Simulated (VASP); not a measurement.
Input of a VASP 6.6.1 run:

Contents of INCAR:

```
SYSTEM = Al32O
ALGO     = Normal         ! electronic algorithm
EDIFF    = 1E-6           ! SCF threshold, eV
ENCUT    = 520            ! plane-wave cutoff, eV
GGA      = PE             ! functional
ISIF     = 2              ! what is computed and relaxed
ISMEAR   = -1             ! smearing method
LASPH    = .TRUE.         ! aspherical terms in the spheres
LCHARG   = .FALSE.        ! write CHGCAR
LREAL    = Auto         
LWAVE    = .FALSE.        ! write WAVECAR
NBANDS   = 73             ! bands
NELM     = 80             ! most SCF steps
PREC     = Accurate       ! precision mode
SIGMA    = 0.05           ! smearing width, eV
```

Contents of KPOINTS:

```
k-points
0
G
  3 3 3
  0 0 0
```

The input POSCAR:

```
Al32O
1.0
    8.1000000000      0.0000000000      0.0000000000
    0.0000000000      8.1000000000      0.0000000000
    0.0000000000      0.0000000000      8.1000000000
Al O
32 1
Direct
    0.4985770370     -0.0036981481      0.0136758025
    0.7434335802      0.2536246914      0.0060881481
    0.7506743210     -0.0025907407      0.2503086420
   -0.0017719753      0.0029606173      0.0030667901
    0.2493843210      0.2548581481      0.0023087654
    0.4953513580      0.5073848148      0.0182970370
    0.7498244444      0.7525609877      0.0042498765
    0.2437901235     -0.0012912346      0.2498076543
    0.4961356790      0.2478327160      0.2536600000
    0.7542167901      0.5001053086      0.2541200000
    0.4964882716      0.0001213580      0.4971312346
    0.7565483951      0.2438518519      0.4959202469
    0.7561150617      0.0006507407      0.7519338272
   -0.0036614815      0.5013569136     -0.0001385185
    0.2430653086      0.7524919753      0.0046869136
   -0.0023119753      0.2498034568      0.2451440741
    0.2359940741      0.4996795062      0.2517460494
    0.4981606173      0.7581411111      0.2493081481
   -0.0029587654     -0.0071404938      0.5006506173
    0.2304643210      0.2454151852      0.4975227160
    0.4888923457      0.5101346914      0.4732008642
    0.7424692593      0.7517119753      0.5069038272
    0.2330928395     -0.0017924691      0.7509176543
    0.4879887654      0.2116406173      0.7625524691
    0.7343559259      0.5068459259      0.7588308642
   -0.0025276543      0.7505782716      0.2548124691
   -0.0070040741      0.5021177778      0.5073744444
    0.2489025926      0.7507186420      0.5055709877
   -0.0070249383      0.2562249383      0.7544207407
    0.2481323457      0.5043490123      0.7558922222
    0.4948411111      0.7675216049      0.7590724691
   -0.0032983951      0.7468618519      0.7530650617
    0.5620649383      0.3925533333      0.6515518519
```

Potentials or basis: VASP PAW PBE potentials, release 64 (Al, O).

Run with:

```sh
$ cat potpaw_PBE.64/Al/POTCAR potpaw_PBE.64/O/POTCAR > POTCAR
$ mpirun -np 1 vasp_std > vasp.out
```

**Question.** What does it give for the pressure?

**Answer.** 1.2 GPa.

**Question.** Predict the largest force.

**Answer.** 1.076 eV/Å.

Forces in eV/Å, atoms in the order of the input:
```
Al  -0.002 -0.007 -0.036
Al  -0.004 -0.023  0.035
Al  -0.023 -0.001  0.000
Al  -0.015 -0.009 -0.002
Al  -0.051 -0.031 -0.003
Al  -0.054 -0.039 -0.107
Al  -0.030  0.014  0.024
Al  -0.001  0.017  0.029
Al  -0.019  0.015 -0.019
Al  -0.086  0.003  0.005
Al  -0.026 -0.028  0.027
Al  -0.112 -0.007  0.012
Al  -0.093 -0.004  0.010
Al  -0.002 -0.009  0.072
Al  -0.031  0.028  0.029
Al   0.004 -0.004  0.036
Al   0.002 -0.005 -0.035
Al  -0.001 -0.030  0.003
Al   0.010  0.035  0.003
Al   0.058  0.076  0.085
Al  -0.183  0.038  0.081
Al   0.017  0.057 -0.036
Al   0.014 -0.040  0.001
Al  -0.135  0.169  0.043
Al   0.217  0.057  0.112
Al  -0.005  0.000 -0.014
Al  -0.055 -0.014 -0.031
Al  -0.054 -0.016 -0.011
Al  -0.055 -0.044 -0.011
Al  -0.248  0.016  0.027
Al  -0.054 -0.130 -0.023
Al  -0.009  0.060 -0.009
O    1.024 -0.146 -0.296
```

Run time: the PBE single point behind this (33 atoms in its input) needed 11 min (wall time) on one MPI rank of Intel Xeon 6975P-C (Granite Rapids). The host was shared, so the time is rough.
